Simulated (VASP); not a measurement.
# CdS (P1) in VASP: single point with r2SCAN

Aim: the single point of CdS with r2SCAN.

All numbers are computed with VASP 6.6.1; they aren't measurements. Logs are shortened: lines on timing, memory, paths and dates and some standing lists are left out, and cuts for length are marked.

## 1. The cell of the first run

The typed cell holds 16 atoms: a = 6.774 Å, b = 6.774 Å, c = 6.774 Å, α = 90.00°, β = 90.00°, γ = 90.00°.

## 2. Single point, r2SCAN

File POSCAR:

```
CdS
1.0
    6.7738172281      0.0000000000      0.0000000000
    0.0000000000      6.7738172281      0.0000000000
    0.0000000000      0.0000000000      6.7738172281
Cd S
8 8
Direct
   -0.0041945330     -0.0038325510     -0.0124404006
    0.0102615701     -0.0069814402      0.5036182532
   -0.0068884350      0.5029382821      0.0053787988
   -0.0009958934      0.4917612755      0.4979465619
    0.4970525313      0.0056511711      0.0060723516
    0.4942384607      0.0051256181      0.5022519630
    0.5001339549      0.5023725745      0.0157941964
    0.5080956400      0.5076047794      0.4902968132
    0.2564088964      0.2527439023      0.2323840380
    0.2441635114      0.2440975220      0.7563329254
    0.2661742913      0.7573592300      0.2588676282
    0.2428857976      0.7229284221      0.7548534051
    0.7672353453      0.2296257705      0.2497250727
    0.7512576482      0.2653711991      0.7455930430
    0.7470451046      0.7351470865      0.2348699332
    0.7328827798      0.7764574719      0.7361026777
```

File INCAR.step1:

```
ALGO = Normal
EDIFF = 1E-4
ENCUT = 520
GGA = PE
ISMEAR = -1
LASPH = True
LCHARG = False
LREAL = Auto
LWAVE = True
NBANDS = 86
NELM = 80
PREC = Accurate
SIGMA = 0.052
```

File INCAR.step2:

```
ALGO = Normal
EDIFF = 1E-6
ENCUT = 520
ISIF = 2
ISMEAR = -1
ISTART = 1
LASPH = True
LCHARG = False
LMIXTAU = True
LREAL = Auto
LWAVE = False
METAGGA = R2SCAN
NBANDS = 86
NELM = 80
PREC = Accurate
SIGMA = 0.052
```

File KPOINTS:

```
k-points
0
Gamma
  2 2 2
```

Potentials or basis: VASP PAW PBE potentials, release 64 (Cd, S).

The run is started by

```console
$ cat potpaw_PBE.64/Cd/POTCAR potpaw_PBE.64/S/POTCAR > POTCAR
$ cp INCAR.step1 INCAR
$ mpirun -np 1 vasp_std > vasp.out
$ cp INCAR.step2 INCAR
$ mpirun -np 1 vasp_std > vasp.out
```

OUTCAR:

```text
EDIFF = 1E-6
   ENCUT = 520
   ISIF = 2
   ISMEAR = -1
   ISTART = 1
   LASPH = True
   LREAL = Auto
   METAGGA = R2SCAN
   NELM = 80
   PREC = Accurate

 ion  position               nearest neighbor table
   1  0.996  0.996  0.988-  13 2.84  10 2.85  16 2.88  12 2.95  14 2.96  15 2.96   9 2.98  11 3.06
                             2 3.28   3 3.34   5 3.38   5 3.40   3 3.43   2 3.50
   2  0.010  0.993  0.504-  16 2.86  13 2.87  11 2.88  10 2.89  12 2.95  14 3.03   9 3.04  15 3.09
                             6 3.28   1 3.28   4 3.38   4 3.40   6 3.50   1 3.50
   3  0.993  0.503  0.005-  15 2.77  12 2.82  14 2.89   9 2.90  13 2.92  10 2.97  11 3.06  16 3.14
                             4 3.34   7 3.34   1 3.34   1 3.43   7 3.44   4 3.44
   4  0.999  0.492  0.498-  14 2.83  12 2.87  13 2.91  10 2.94  15 2.97   9 2.98  11 3.02  16 3.09
                             8 3.33   3 3.34   2 3.38   2 3.40   3 3.44   8 3.45
   5  0.497  0.006  0.006-   9 2.79  11 2.86  16 2.88  13 2.89  10 2.90  15 2.94  14 3.03  12 3.09
                             6 3.36   7 3.37   1 3.38   1 3.40   7 3.41   6 3.41
   6  0.494  0.005  0.502-  16 2.74  11 2.81  10 2.91  13 2.94   9 2.96  14 2.98  12 3.08  15 3.09
                             2 3.28   5 3.36   8 3.37   8 3.41   5 3.41   2 3.50
   7  0.500  0.502  0.016-  15 2.74   9 2.78  11 2.86  12 2.90  14 2.97  10 3.03  13 3.03  16 3.09
                             8 3.21   3 3.34   5 3.37   5 3.41   3 3.44   8 3.56
   8  0.508  0.508  0.490-  15 2.83  11 2.83  14 2.90  16 2.90  12 2.93   9 2.99  13 3.05  10 3.10
                             7 3.21   4 3.33   6 3.37   6 3.41   4 3.45   7 3.56
   9  0.256  0.253  0.232-   7 2.78   5 2.79   3 2.90   6 2.96   1 2.98   4 2.98   8 2.99   2 3.04
[... 9 lines left out ...]
  14  0.751  0.265  0.746-   4 2.83   3 2.89   8 2.90   1 2.96   7 2.97   6 2.98   2 3.03   5 3.03

  15  0.747  0.735  0.235-   7 2.74   3 2.77   8 2.83   5 2.94   1 2.96   4 2.97   2 3.09   6 3.09

  16  0.733  0.776  0.736-   6 2.74   2 2.86   1 2.88   5 2.88   8 2.90   7 3.09   4 3.09   3 3.14

  LATTYP: Found a simple cubic cell.
 ALAT       =     6.7738172281

  Lattice vectors:

 A1 = (   6.7738172281,   0.0000000000,   0.0000000000)
 A2 = (   0.0000000000,   6.7738172281,   0.0000000000)
 A3 = (   0.0000000000,   0.0000000000,   6.7738172281)

Analysis of symmetry for initial positions (statically):
=====================================================================
 Subroutine PRICEL returns:
 Original cell was already a primitive cell.

 Routine SETGRP: Setting up the symmetry group for a
 simple cubic supercell.

 Subroutine GETGRP returns: Found  1 space group operations
 (whereof  1 operations were pure point group operations)
 out of a pool of 48 trial point group operations.

The static configuration has the point symmetry C_1 .

Analysis of symmetry for dynamics (positions and initial velocities):
=====================================================================
 Subroutine PRICEL returns:
 Original cell was already a primitive cell.

 Routine SETGRP: Setting up the symmetry group for a
 simple cubic supercell.

 Subroutine GETGRP returns: Found  1 space group operations
 (whereof  1 operations were pure point group operations)
 out of a pool of 48 trial point group operations.

The dynamic configuration has the point symmetry C_1 .

 Subroutine INISYM returns: Found  1 space group operations
 (whereof  1 operations are pure point group operations),
 and found     1 'primitive' translations

----------------------------------------------------------------------------------------

                                     Primitive cell

  volume of cell :     310.8139

  direct lattice vectors                    reciprocal lattice vectors
     6.773817228  0.000000000  0.000000000     0.147627249  0.000000000  0.000000000
     0.000000000  6.773817228  0.000000000     0.000000000  0.147627249  0.000000000
     0.000000000  0.000000000  6.773817228     0.000000000  0.000000000  0.147627249

  length of vectors
     6.773817228  6.773817228  6.773817228     0.147627249  0.147627249  0.147627249

  position of ions in fractional coordinates (direct lattice)
     0.995805467  0.996167449  0.987559599
     0.010261570  0.993018560  0.503618253
     0.993111565  0.502938282  0.005378799
     0.999004107  0.491761275  0.497946562
     0.497052531  0.005651171  0.006072352
     0.494238461  0.005125618  0.502251963
[... 8 lines left out ...]
     0.747045105  0.735147086  0.234869933
     0.732882780  0.776457472  0.736102678

  ion indices of the primitive-cell ions
   primitive index   ion index
                 1           1
                 2           2
                 3           3
                 4           4
                 5           5
                 6           6
[... 8 lines left out ...]
                15          15
                16          16

----------------------------------------------------------------------------------------

 KPOINTS: k-points

Automatic generation of k-mesh.
 Grid dimensions read from file:
 generate k-points for:    2    2    2

 Generating k-lattice:

  Cartesian coordinates                     Fractional coordinates (reciprocal lattice)
     0.073813624  0.000000000  0.000000000     0.500000000  0.000000000  0.000000000
     0.000000000  0.073813624  0.000000000     0.000000000  0.500000000  0.000000000
     0.000000000  0.000000000  0.073813624     0.000000000  0.000000000  0.500000000

  Length of vectors
     0.073813624  0.073813624  0.073813624

  Shift w.r.t. Gamma in fractional coordinates (k-lattice)
     0.000000000  0.000000000  0.000000000

 Subroutine IBZKPT returns following result:
 ===========================================

 Found      8 irreducible k-points:

 Following reciprocal coordinates:
            Coordinates               Weight
  0.000000  0.000000  0.000000      1.000000
  0.500000  0.000000  0.000000      1.000000
  0.000000  0.500000  0.000000      1.000000
  0.000000  0.000000  0.500000      1.000000
  0.500000  0.500000  0.000000      1.000000
  0.000000  0.500000  0.500000      1.000000
  0.500000  0.000000  0.500000      1.000000
  0.500000  0.500000  0.500000      1.000000
   k-points           NKPTS =      8   k-points in BZ     NKDIM =      8   number of bands    NBANDS=     86
   number of dos      NEDOS =    301   number of ions     NIONS =     16
   total plane-waves  NPLWV = 125000
   dimension x,y,z NGX =    50 NGY =   50 NGZ =   50
   dimension x,y,z NGXF=   100 NGYF=  100 NGZF=  100
   ions per type =               8   8
   NGX,Y,Z   is equivalent  to a cutoff of  12.27, 12.27, 12.27 a.u.
   NGXF,Y,Z  is equivalent  to a cutoff of  24.54, 24.54, 24.54 a.u.
 SYSTEM =  unknown system
   PREC   = accura    normal or accurate (medium, high low for compatibility)
   ISTART =      1    job   : 0-new  1-cont  2-samecut
   ICHARG =      0    charge: 1-file 2-atom 10-const
   ISPIN  =      1    spin polarized calculation?
   LNONCOLLINEAR =      F non collinear calculations
   LSORBIT =      F    spin-orbit coupling
   LASPH  =      T    aspherical Exc in radial PAW
   ENCUT  =  520.0 eV  38.22 Ry    6.18 a.u.  12.59 12.59 12.59*2*pi/ulx,y,z
   NELM   =     80;   NELMIN=  2; NELMDL=  0     # of ELM steps
   EDIFF  = 0.1E-05   stopping-criterion for ELM
   LREAL  =      T    real-space projection
   EDIFFG = 0.1E-04   stopping-criterion for IOM
   NSW    =      0    number of steps for IOM
   IBRION =     -1    ionic relax: 0-MD 1-quasi-New 2-CG
   NFREE  =      0    steps in history (QN), initial steepest desc. (CG)
   ISIF   =      2    stress and relaxation
   ISYM   =      2    0-nonsym 1-usesym 2-fastsym
   POTIM  = 0.5000    time-step for ionic-motion
   TEBEG  =    0.0;   TEEND  =   0.0 temperature during run
   PSTRESS=    0.0 pullay stress
   NELECT =     144.0000    total number of electrons
   NUPDOWN=      -1.0000    fix difference up-down
   EMIN   =  10.00;   EMAX   =-10.00  energy-range for DOS
   EFERMI =   0.00;   METHOD = LEGACY
   ISMEAR =    -1;   SIGMA  =   0.05  broadening in eV -4-tet -1-fermi 0-gaus
   EFERMI_NEDOS =   21; number of points for ismear=-14 and -15
   IALGO  =     38    algorithm
   IMIX   =      4    mixing-type and parameters
     AMIX     =   0.40;   BMIX     =  1.00
     AMIX_MAG =   1.60;   BMIX_MAG =  1.00
  volume/ion in A,a.u.               =      19.43       131.09
  Fermi-wavevector in a.u.,A,eV,Ry     =   1.266763  2.393836 21.833128  1.604690
  Thomas-Fermi vector in A             =   2.399947
   LORBIT       =      0    0 simple, 1 ext, 2 COOP (PROOUT), +10 PAW based schemes
   METAGGA = R2SCAN    functional components
   LHFCALC =     F    Hartree Fock is set to
   AEXX    =    0.0000 exact exchange contribution
   IVDW    =     0    specifies the selected vdW correction
   LEPSILON=     F    determine dielectric tensor
   LRPA    =     F    only Hartree local field effects (RPA)
 non-spin polarized calculation
  energy-cutoff  :      520.00
  volume of cell :      310.81
 maximum number of plane-waves:      8410
   NGX = 25   NGY = 25   NGZ = 25

 number of electron     144.0000030 magnetization

 Free energy of the ion-electron system (eV)
  ---------------------------------------------------
  ext. energy  EPLUGINS =         0.00000000
  ---------------------------------------------------
  free energy    TOTEN  =      -227.71598873 eV

  energy without entropy =     -227.66459396  energy(sigma->0) =     -227.69029135

 E-fermi :   3.9395     XC(G=0): -11.3272

 val. band max:        3.9385827411   @ k =   0.0000   0.0000   0.0000
 cond. band min:       3.9872595934   @ k =   0.0000   0.0000   0.0000
 fundamental gap:      0.0486768523
 Fermi energy:         3.9394586786

 k-point     1 :       0.0000    0.0000    0.0000
  band No.  band energies     occupation
      1     -10.1841      2.00000
      2      -9.1185      2.00000
      3      -9.0875      2.00000
      4      -9.0633      2.00000
      5      -8.7157      2.00000
      6      -8.7057      2.00000
[... 685 lines left out ...]
     83       9.9327      0.00000
     84       9.9933      0.00000
 [bands above 84 left out]

------------------------ aborting loop because EDIFF is reached ----------------------------------------

  FORCE on cell =-STRESS in cart. coord.  units (eV):
  Direction    XX          YY          ZZ          XY          YZ          ZX
  --------------------------------------------------------------------------------------
  -------------------------------------------------------------------------------------
  Total        0.0436279      4.9041044      0.0676128      0.0658100     -0.0044150     -0.1249003
  in kB        0.2248920     25.2795805      0.3485292      0.3392360     -0.0227581     -0.6438336
  external PRESSURE =       8.6176672 kB  Pullay stress =       0.0000000 kB

 VOLUME and BASIS-vectors are now :
 -----------------------------------------------------------------------------
  energy-cutoff  :      520.00
  volume of cell :      310.81
      direct lattice vectors                 reciprocal lattice vectors
     6.773817228  0.000000000  0.000000000     0.147627249  0.000000000  0.000000000
     0.000000000  6.773817228  0.000000000     0.000000000  0.147627249  0.000000000
     0.000000000  0.000000000  6.773817228     0.000000000  0.000000000  0.147627249

 POSITION                                       TOTAL-FORCE (eV/Angst)
 -----------------------------------------------------------------------------------
      6.74540      6.74786      6.68955         0.009385      0.148995      0.011034
      0.06951      6.72653      3.41142        -0.117736      0.058838     -0.037273
      6.72716      3.40681      0.03643         0.041745     -0.064070     -0.135959
      6.76707      3.33110      3.37300         0.054946     -0.050178      0.151658
      3.36694      0.03828      0.04113         0.009439     -0.010674     -0.126648
      3.34788      0.03472      3.40216         0.079373      0.126946      0.103177
[... 8 lines left out ...]
      5.06035      4.97975      1.59097         0.528925     -1.347640     -0.679596
      4.96441      5.25958      4.98622        -0.270094      1.178778     -0.548754
 -----------------------------------------------------------------------------------
    total drift:                                0.002432      0.008939      0.000976

  FREE ENERGIE OF THE ION-ELECTRON SYSTEM (eV)
  ---------------------------------------------------
  free  energy   TOTEN  =      -227.7159887326 eV

  energy  without entropy=     -227.6645939627  energy(sigma->0) =     -227.69029135
```

Wall time 11 min (1 thread of AMD EPYC 9R14 (Zen 4), shared host); peak memory 0.4 GiB.

Results:

* Free energy: -227.7160 eV
* Pressure: 0.9 GPa
* Largest force: 1.789 eV/Å
* Band gap on the k mesh: 0.08 eV (least direct gap 0.10 eV)

Forces in eV/Å, atoms in the order of the input:
```
Cd   0.009  0.149  0.011
Cd  -0.118  0.059 -0.037
Cd   0.042 -0.064 -0.136
Cd   0.055 -0.050  0.152
Cd   0.009 -0.011 -0.127
Cd   0.079  0.127  0.103
Cd  -0.025 -0.120 -0.334
Cd  -0.037 -0.121  0.273
S    0.665  1.211 -0.104
S   -0.201 -1.631 -0.707
S   -0.085  1.146  0.915
S   -0.755 -0.903  0.633
S    0.523 -1.220  0.432
S   -0.422  1.595  0.155
S    0.529 -1.348 -0.680
S   -0.270  1.179 -0.549
```

Stress tensor (GPa, compression positive):
```
 0.02  0.03 -0.06
 0.03  2.53  0.00
-0.06  0.00  0.03
```

Caveat: the k points lie up to 0.46 Å⁻¹ apart; the smearing spreads over this small gap; the structure was generated, so it needn't be the stable form of CdS; semilocal functionals underestimate gaps, and a narrow one can read as zero; the PAW data sets were made with another functional, which shifts forces and pressure a little. A k mesh can miss the band edges.

The gap in the log of VASP goes by the Fermi energy; the results here count the filled bands.